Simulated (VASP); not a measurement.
Here is a VASP 6.6.1 calculation.

The input INCAR:

```
PREC = Accurate ; ENCUT = 520
EDIFF = 1E-6 ; ISMEAR = 0
SIGMA = 0.05 ; LREAL = Auto
LASPH = T ; NELM = 150
ALGO = Normal ; ISIF = 2
LWAVE = F ; LCHARG = F
ISPIN = 2 ; MAGMOM = 0 0 0 0 0 0 0 0 0 0 0 0 0 0 0 0 0 0.5 0 0 0 0 0 0 0 0 0 0 0 0 0 0.5 0 0.5 0 0 0 0 0 0 0 0 0 0 0 0 0 0 0.5
LORBIT = 11 ; LMAXMIX = 4
GGA = PE ; NBANDS = 212
LUSENCCL = F
```

Contents of KPOINTS:

```
Automatic mesh
0
Gamma
  2 2 2
```

The input POSCAR:

```
Hf16SiO32
1.0
   -5.2194630000      5.0047640000      5.0326850000
    5.2194630000     -5.0047640000      5.0326850000
    5.2194630000      5.0047640000     -5.0326850000
Hf O Si
16 32 1
Direct
    0.2688782879      0.1463347392      0.1499219157
    0.7609318860      0.6326770429      0.1629227863
    0.7438509180      0.1402451060      0.6560751523
    0.2531196253      0.6343010230      0.6495151466
    0.0376226191      0.1229844127      0.3626434520
    0.5076048915      0.6065658132      0.3704206325
    0.5052646416      0.1026157534      0.8682983926
    0.0083538512      0.6003450957      0.8705492727
    0.9951227303      0.3955396875      0.1345265621
    0.4687486925      0.8813349075      0.1278362662
    0.4960013170      0.3966167969      0.6373935467
    0.9817622642      0.8688922151      0.6324785437
    0.7448496012      0.3471736233      0.3509012787
    0.2346358674      0.8520719444      0.3476732229
    0.2448572570      0.3538357664      0.8545213120
    0.7380575837      0.8552653911      0.8637582538
    0.2255458330      0.3678806152      0.2276721258
    0.7465283495      0.9085200193      0.1973789406
    0.7260618399      0.3745121753      0.7341310907
    0.2237262364      0.8670054927      0.7269013531
    0.9923756395      0.0109027413      0.0991591252
    0.4774086764      0.4947562789      0.1045630099
    0.4716359213     -0.0097373648      0.6008573485
    0.9777202318      0.4875627597      0.6099357145
    0.4769390643      0.1158697487      0.0965016120
    0.9700220149      0.6172120868      0.0971427108
    0.9422857039      0.0986106055      0.5629305010
    0.4748855236      0.6190428282      0.6003344026
    0.7245020836      0.3719930662      0.1043297323
    0.2208854239      0.8771819316      0.1037500848
    0.2301607304      0.3744453179      0.6129826325
    0.7366149711      0.8833712115      0.6306976560
    0.2874148639      0.1323125864      0.4033722962
    0.7914783918      0.6052722823      0.4120766868
    0.7679609755      0.1286593578      0.9093705892
    0.2713242667      0.6215304438      0.9035273798
    0.5241991308      0.3770041573      0.3940382348
    0.0255940937      0.8768177869      0.3916128064
    0.0172211969      0.3571543511      0.8866609696
    0.5117996990      0.8620455817      0.8879905900
    0.6270150329      0.1316604642      0.3986510061
    0.1392726676      0.6236654578      0.4008753503
    0.1500130187      0.1211757116      0.8889747768
    0.6450203338      0.6206743555      0.9057029893
    0.9191776976      0.2652709227      0.2847386845
    0.3398095108      0.7012551048      0.2441389732
    0.3976675903      0.2459494777      0.7711294090
    0.8906160798      0.7380014169      0.7766375517
    0.7342656122      0.8972563708      0.3828830981
```

Potentials or basis: VASP PAW PBE potentials, release 64 (Hf_pv, O, Si).

The run is started by

```bash
$ cat potpaw_PBE.64/Hf_pv/POTCAR potpaw_PBE.64/O/POTCAR potpaw_PBE.64/Si/POTCAR > POTCAR
$ mpirun -np 1 vasp_std > vasp.out
```

**Question.** Estimate the band gap on the k mesh.

**Answer.** 1.58 eV.

**Question.** Predict the net moment.

**Answer.** 0.00 μB per cell.

Stress tensor (GPa, compression positive):
```
10.38 -3.34 -0.17
-3.34 10.61  0.71
-0.17  0.71 10.76
```

Caveat: the k points lie up to 0.43 Å⁻¹ apart; spin-orbit coupling is left out, which moves the levels of the heavy elements.

Run time: the PBE single point behind this (49 atoms in its input) needed 9.8 min (wall time) on one NVIDIA H100 GPU, with one MPI rank of AMD EPYC 7R13 (Zen 3). The host and GPU were shared with other jobs, which can slow a run.
